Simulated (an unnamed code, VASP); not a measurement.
## BaSc2C2 in VASP and in the unnamed code

```xyz
5
Lattice="4.2700 0.0000 0.0000 0.0000 4.2700 0.0000 0.0000 0.0000 6.0644" Properties=species:S:1:pos:R:3 pbc="T T T"
Ba    0.0000    0.0000    0.0000
Sc    2.1350    0.0000    3.0322
Sc    0.0000    2.1350    3.0322
C     2.1350    2.1350    3.8243
C     2.1350    2.1350    2.2401
```

Change from the starting cell: species swapped into the CeMg2Si2 type (P4/mmm, No. 123).

Alike in both runs: functional PBE; k mesh 10 × 10 × 6; occupations gaussian, width 0.1 eV; no spin polarisation.

The unnamed code relaxed the structure, and its values are those at the end. VASP's run is a single point on that final structure, the one shown.

|  | VASP | unnamed code |
| --- | --- | --- |
| version | VASP 6.6.1 | unnamed code |
| potentials or method | VASP PAW PBE potentials, release 64 (Ba_sv, Sc_sv, C) | scalar-relativistic, plane waves, PAW |
| plane-wave cutoff (eV) | 520 | 420 |
| valence electrons in the cell | 40 | 40 |

VASP gave:

- gap on the k mesh at the Fermi level (eV): none
- pressure (GPa): 0.4
- rms of the force components (eV/Å): 0.017

Problem. What did the unnamed code give for the same quantities?

Solution. gap on the k mesh at the Fermi level (eV): none; pressure (GPa): 0.0; rms of the force components (eV/Å): 0.001.

A gap of «none» marks a metal or a gap that the smearing closes.

Neither program's run includes spin-orbit coupling.

How long it took:

- unnamed code: 62 s of wall time on 1 thread of an Intel Xeon Platinum 8488C (Sapphire Rapids), started by `dft run input.yaml --threads 1 --pin off --max-ram 2048MiB --backend cpu --events-out ev --progress --plain --runs-dir out`.

Each time is that of a single run on a host shared with other jobs, which can slow it. The unnamed code's time covers its whole relaxation, of 5 steps. The unnamed code was a development build. These times show the scale of the cost.
